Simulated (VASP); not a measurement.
# HC16 (a cell with a defect) in VASP: relaxation of the atoms with LDA

Aim: the relaxation of the atoms of HC16 (a cell with a defect) with LDA.

Everything below comes from runs of VASP 6.6.1. Logs are shortened: lines on timing, memory, paths and dates and some standing lists are left out, and cuts for length are marked.

## 1. The cell of the first run

The cell holds a defect, 17 atoms: a = 5.049 Å, b = 5.049 Å, c = 5.049 Å, α = 60.00°, β = 60.00°, γ = 60.00°.

## 2. Relaxation of the atoms, LDA

The input, INCAR:

```
PREC = Accurate
ENCUT = 520
EDIFF = 1E-6
ISMEAR = -1
SIGMA = 0.02
LREAL = Auto
LASPH = True
NELM = 100
ALGO = Normal
ISIF = 2
LWAVE = False
LCHARG = False
GGA = CA
IBRION = 2
NSW = 80
EDIFFG = -0.03
NELECT = 64.0
```

The input, KPOINTS:

```
regular mesh
0
Gamma
  3 3 3
```

The input, POSCAR:

```
HC16
1.0
    0.0000000000      3.5700000000      3.5700000000
    3.5700000000      0.0000000000      3.5700000000
    3.5700000000      3.5700000000      0.0000000000
C H
16 1
Direct
    0.0000000000      0.0000000000      0.0000000000
    0.1250000000      0.1250000000      0.1250000000
    0.0000000000      0.0000000000      0.5000000000
    0.1250000000      0.1250000000      0.6250000000
    0.0000000000      0.5000000000      0.0000000000
    0.1250000000      0.6250000000      0.1250000000
    0.0000000000      0.5000000000      0.5000000000
    0.1250000000      0.6250000000      0.6250000000
    0.5000000000      0.0000000000      0.0000000000
    0.6250000000      0.1250000000      0.1250000000
    0.5000000000      0.0000000000      0.5000000000
    0.6250000000      0.1250000000      0.6250000000
    0.5000000000      0.5000000000      0.0000000000
    0.6250000000      0.6250000000      0.1250000000
    0.5000000000      0.5000000000      0.5000000000
    0.6250000000      0.6250000000      0.6250000000
    0.3714718000      0.3748068000      0.3668468000
```

Potentials or basis: VASP PAW LDA potentials, release 64 (C, H).

Run with:

```sh
$ cat potpaw_LDA.64/C/POTCAR potpaw_LDA.64/H/POTCAR > POTCAR
$ mpirun -np 1 vasp_std > vasp.out
```

OUTCAR:

```text
PREC = Accurate
   ENCUT = 520
   EDIFF = 1E-6
   ISMEAR = -1
   LREAL = Auto
   LASPH = True
   NELM = 100
   ISIF = 2
   GGA = CA
   IBRION = 2
   NSW = 80
   EDIFFG = -0.03
   NELECT = 64.0

 ion  position               nearest neighbor table
   1  0.000  0.000  0.000-   2 1.55   4 1.55   6 1.55  10 1.55
   2  0.125  0.125  0.125-   1 1.55   3 1.55   5 1.55   9 1.55
   3  0.000  0.000  0.500-   2 1.55   4 1.55   8 1.55  12 1.55
   4  0.125  0.125  0.625-   1 1.55   3 1.55   7 1.55  11 1.55
   5  0.000  0.500  0.000-   2 1.55   6 1.55   8 1.55  14 1.55
   6  0.125  0.625  0.125-   1 1.55   5 1.55   7 1.55  13 1.55
[... 8 lines left out ...]
  15  0.500  0.500  0.500-   8 1.55  12 1.55  14 1.55  16 1.55
  16  0.625  0.625  0.625-   7 1.55  11 1.55  13 1.55  15 1.55
  17  0.371  0.375  0.367-

  LATTYP: Found a face centered cubic cell.
 ALAT       =     7.1400000000

  Lattice vectors:

 A1 = (   0.0000000000,   3.5700000000,   3.5700000000)
 A2 = (   3.5700000000,   0.0000000000,   3.5700000000)
 A3 = (   3.5700000000,   3.5700000000,   0.0000000000)

Analysis of symmetry for initial positions (statically):
=====================================================================
 Subroutine PRICEL returns:
 Original cell was already a primitive cell.

 Routine SETGRP: Setting up the symmetry group for a
 face centered cubic supercell.

 Subroutine GETGRP returns: Found  1 space group operations
 (whereof  1 operations were pure point group operations)
 out of a pool of 48 trial point group operations.

The static configuration has the point symmetry C_1 .

Analysis of symmetry for dynamics (positions and initial velocities):
=====================================================================
 Subroutine PRICEL returns:
 Original cell was already a primitive cell.

 Routine SETGRP: Setting up the symmetry group for a
 face centered cubic supercell.

 Subroutine GETGRP returns: Found  1 space group operations
 (whereof  1 operations were pure point group operations)
 out of a pool of 48 trial point group operations.

The dynamic configuration has the point symmetry C_1 .

 Subroutine INISYM returns: Found  1 space group operations
 (whereof  1 operations are pure point group operations),
 and found     1 'primitive' translations

----------------------------------------------------------------------------------------

                                     Primitive cell

  volume of cell :      90.9986

[... 121 lines left out ...]
   EFERMI =   0.00;   METHOD = LEGACY
   ISMEAR =    -1;   SIGMA  =   0.02  broadening in eV -4-tet -1-fermi 0-gaus
   EFERMI_NEDOS =   21; number of points for ismear=-14 and -15
   IALGO  =     38    algorithm
   IMIX   =      4    mixing-type and parameters
     AMIX     =   0.40;   BMIX     =  1.00
     AMIX_MAG =   1.60;   BMIX_MAG =  1.00
  volume/ion in A,a.u.               =       5.35        36.12
  Fermi-wavevector in a.u.,A,eV,Ry     =   1.455872  2.751200 28.838420  2.119564
  Thomas-Fermi vector in A             =   2.572856
   LORBIT       =      0    0 simple, 1 ext, 2 COOP (PROOUT), +10 PAW based schemes
   GGA     = CA    functional components
   LHFCALC =     F    Hartree Fock is set to
   AEXX    =    0.0000 exact exchange contribution
   IVDW    =     0    specifies the selected vdW correction
   LEPSILON=     F    determine dielectric tensor
   LRPA    =     F    only Hartree local field effects (RPA)
 conjugate gradient relaxation of ions
 non-spin polarized calculation
  energy-cutoff  :      520.00
  volume of cell :       91.00
 maximum number of plane-waves:      2453
 NGX is ok and might be reduce to    40

--------------------------------------- Ionic step        1  -------------------------------------------

 number of electron      63.9999993 magnetization

 Free energy of the ion-electron system (eV)
  ---------------------------------------------------
  ext. energy  EPLUGINS =         0.00000000
  ---------------------------------------------------
  free energy    TOTEN  =      -171.26047734 eV

  energy without entropy =     -171.25988399  energy(sigma->0) =     -171.26018067

------------------------ aborting loop because EDIFF is reached ----------------------------------------

  FORCE on cell =-STRESS in cart. coord.  units (eV):
  Direction    XX          YY          ZZ          XY          YZ          ZX
  --------------------------------------------------------------------------------------
  -------------------------------------------------------------------------------------
  Total      -16.0818972    -16.0991880    -16.0677641     -0.0286833     -0.0376036     -0.0487414
  in kB     -283.1478188   -283.4522511   -282.8989820     -0.5050158     -0.6620729     -0.8581715
  external PRESSURE =    -283.1663506 kB  Pullay stress =       0.0000000 kB
[... 134 lines left out ...]
  FREE ENERGIE OF THE ION-ELECTRON SYSTEM (eV)
  ---------------------------------------------------
  free  energy   TOTEN  =      -171.3685355860 eV

  energy  without entropy=     -171.3684693459  energy(sigma->0) =     -171.36850247

 E-fermi :   9.9905     XC(G=0): -13.5104

 val. band max:        9.8557628831   @ k =   0.0000   0.0000   0.0000
 cond. band min:      10.1128058120   @ k =   0.0000   0.0000   0.0000
 fundamental gap:      0.2570429290
 Fermi energy:         9.9904853995

 k-point     1 :       0.0000    0.0000    0.0000
  band No.  band energies     occupation
      1     -11.7138      2.00000
      2      -5.9395      2.00000
      3      -5.6856      2.00000
      4      -5.6771      2.00000
      5      -5.6511      2.00000
      6      -4.9469      2.00000
[... 605 lines left out ...]
     40      18.3862      0.00000
     41      18.4605      0.00000

[... ionic steps 4 to 39 ...]

--------------------------------------- Ionic step       40  -------------------------------------------

 number of electron      63.9999999 magnetization

------------------------ aborting loop because EDIFF is reached ----------------------------------------
[... 97 lines left out ...]
--------------------------------------- Ionic step       42  -------------------------------------------

 number of electron      63.9999999 magnetization

 Free energy of the ion-electron system (eV)
  ---------------------------------------------------
  ext. energy  EPLUGINS =         0.00000000
  ---------------------------------------------------
  free energy    TOTEN  =      -172.07117885 eV

  energy without entropy =     -172.07117885  energy(sigma->0) =     -172.07117885

 E-fermi :  10.3283     XC(G=0): -13.4951

 val. band max:        9.8962869036   @ k =   0.0000   0.0000   0.0000
 cond. band min:      12.8358117035   @ k =   0.0000   0.0000   0.0000
 fundamental gap:      2.9395247999
 Fermi energy:        10.3283430949

 k-point     1 :       0.0000    0.0000    0.0000
  band No.  band energies     occupation
      1     -11.8335      2.00000
      2      -6.7398      2.00000
      3      -5.7776      2.00000
      4      -5.7055      2.00000
      5      -5.6555      2.00000
      6      -4.7084      2.00000
[... 649 lines left out ...]
  FREE ENERGIE OF THE ION-ELECTRON SYSTEM (eV)
  ---------------------------------------------------
  free  energy   TOTEN  =      -172.0711788525 eV

  energy  without entropy=     -172.0711788525  energy(sigma->0) =     -172.07117885

 reached required accuracy - stopping structural energy minimisation
```

OSZICAR:

```text
N       E                     dE             d eps       ncg     rms          rms(c)
DAV:   1     0.171159824508E+03    0.17116E+03   -0.34552E+04  1148   0.154E+03
DAV:   2    -0.163380587888E+03   -0.33454E+03   -0.31925E+03  1469   0.280E+02
DAV:   3    -0.176798433939E+03   -0.13418E+02   -0.13301E+02  1400   0.564E+01
[... 307 lines left out ...]
       N       E                     dE             d eps       ncg     rms          rms(c)
DAV:   1    -0.172071163697E+03   -0.74871E-04   -0.11852E-02  1154   0.629E-01    0.218E-02
DAV:   2    -0.172071182121E+03   -0.18424E-04   -0.24487E-04  1440   0.830E-02    0.145E-02
DAV:   3    -0.172071179023E+03    0.30986E-05   -0.10752E-05  1383   0.193E-02    0.602E-03
DAV:   4    -0.172071178853E+03    0.17001E-06   -0.20963E-06  1056   0.772E-03
  42 F= -.17207118E+03 E0= -.17207118E+03  d E =-.899517E-04
```

CONTCAR:

```text
HC16
   1.00000000000000
     0.0000000000000000    3.5699999999999998    3.5699999999999998
     3.5699999999999998    0.0000000000000000    3.5699999999999998
     3.5699999999999998    3.5699999999999998    0.0000000000000000
  C               H
    16     1
Direct
     0.0096111509705781    0.9996483763479198    0.0076088355269968
     0.1308618755733090    0.1239292786677879    0.1351911539373607
     0.0025783470071114    0.9989983519324557    0.5092801991347383
     0.1272991368498708    0.1220049610676786    0.6353007247224427
     0.0013555400304556    0.4995097917120905    0.0073162616643415
     0.1030956265162705    0.6348047090824777    0.1379237536072199
[... 9 lines left out ...]
     0.6226269714749980    0.6245315456617366    0.6328886435647220
     0.3183853995047212    0.3946405532723010    0.2261057321378593

  0.00000000E+00  0.00000000E+00  0.00000000E+00
  0.00000000E+00  0.00000000E+00  0.00000000E+00
  0.00000000E+00  0.00000000E+00  0.00000000E+00
  0.00000000E+00  0.00000000E+00  0.00000000E+00
  0.00000000E+00  0.00000000E+00  0.00000000E+00
  0.00000000E+00  0.00000000E+00  0.00000000E+00
[... 9 lines left out ...]
  0.00000000E+00  0.00000000E+00  0.00000000E+00
  0.00000000E+00  0.00000000E+00  0.00000000E+00
```

Wall time 17 min (1 thread of AMD EPYC 9R45 (Zen 5), shared host); peak memory 0.17 GiB.

What came out:

```
Free energy                  : -172.0712 eV
Energy gained by relaxing    : 47.7 meV/atom
Ionic steps                  : 42
Largest force after relaxing : 0.024 eV/Å
```

Forces in eV/Å, atoms in the order of the input:
```
C    0.006 -0.007  0.009
C   -0.003  0.005  0.003
C   -0.001  0.006  0.011
C   -0.001  0.004 -0.003
C    0.005  0.001 -0.003
C   -0.004 -0.007 -0.015
C   -0.003 -0.004  0.004
C    0.011 -0.011 -0.005
C    0.005  0.006  0.001
C    0.003 -0.009  0.001
C    0.000  0.005  0.003
C   -0.010  0.016  0.000
C   -0.002  0.011 -0.007
C   -0.014 -0.006  0.009
C   -0.007 -0.005 -0.005
C   -0.009 -0.005 -0.002
H    0.024 -0.002 -0.002
```

The path:
```tsv
step	energy change (eV)	largest force (eV/Å)	pressure (GPa)
1	0.0000	1.2866	-28.32
3	-0.1081	0.2997	-28.90
5	-0.1124	0.3386	-28.86
7	-0.1521	0.6894	-28.77
9	-0.4410	1.4210	-27.75
11	-0.4853	2.0753	-27.14
13	-0.4868	2.0862	-27.13
15	-0.4930	2.1343	-27.05
17	-0.5066	2.3066	-26.77
19	-0.5372	2.1547	-26.81
21	-0.6505	1.4738	-26.97
23	-0.6983	1.6631	-26.66
25	-0.7639	0.4631	-26.97
27	-0.7778	0.4893	-26.87
29	-0.7850	0.3170	-26.87
31	-0.7924	0.2834	-26.67
33	-0.8004	0.2423	-26.36
35	-0.8061	0.1368	-26.02
37	-0.8085	0.1231	-25.83
39	-0.8102	0.0622	-25.63
41	-0.8106	0.0310	-25.57
42	-0.8107	0.0244	-25.56
```

Final structure:
```yaml
crystal:
  lattice:
    - [0.00000, 3.57000, 3.57000]
    - [3.57000, 0.00000, 3.57000]
    - [3.57000, 3.57000, 0.00000]
  atoms:
    - { symbol: C, position: [0.00961, 0.99965, 0.00761] }
    - { symbol: C, position: [0.13086, 0.12393, 0.13519] }
    - { symbol: C, position: [0.00258, 0.99900, 0.50928] }
    - { symbol: C, position: [0.12730, 0.12200, 0.63530] }
    - { symbol: C, position: [0.00136, 0.49951, 0.00732] }
    - { symbol: C, position: [0.10310, 0.63480, 0.13792] }
    - { symbol: C, position: [0.99248, 0.50023, 0.51828] }
    - { symbol: C, position: [0.12582, 0.62573, 0.63351] }
    - { symbol: C, position: [0.50579, 0.99899, 0.00672] }
    - { symbol: C, position: [0.64020, 0.11305, 0.13239] }
    - { symbol: C, position: [0.50451, 0.99681, 0.51069] }
    - { symbol: C, position: [0.62874, 0.12339, 0.63349] }
    - { symbol: C, position: [0.52835, 0.49589, 0.99747] }
    - { symbol: C, position: [0.62938, 0.62530, 0.13368] }
    - { symbol: C, position: [0.50039, 0.49735, 0.50900] }
    - { symbol: C, position: [0.62263, 0.62453, 0.63289] }
    - { symbol: H, position: [0.31839, 0.39464, 0.22611] }
```

Levels at points of the mesh, in eV from the Fermi level:
| k point | band 29 | band 30 | band 31 | band 32 | band 33 | band 34 | band 35 | band 36 |
| --- | --- | --- | --- | --- | --- | --- | --- | --- |
| (0.00, 0.00, 0.00) | -3.04 | -0.72 | -0.56 | -0.43 | 2.51 | 2.58 | 3.82 | 3.98 |

Caveat: the k points lie up to 0.51 Å⁻¹ apart; the cell carries a net charge on a neutralising background, which shifts energy and pressure; the cell is charged against a uniform background, so pressure and absolute levels hang on convention.
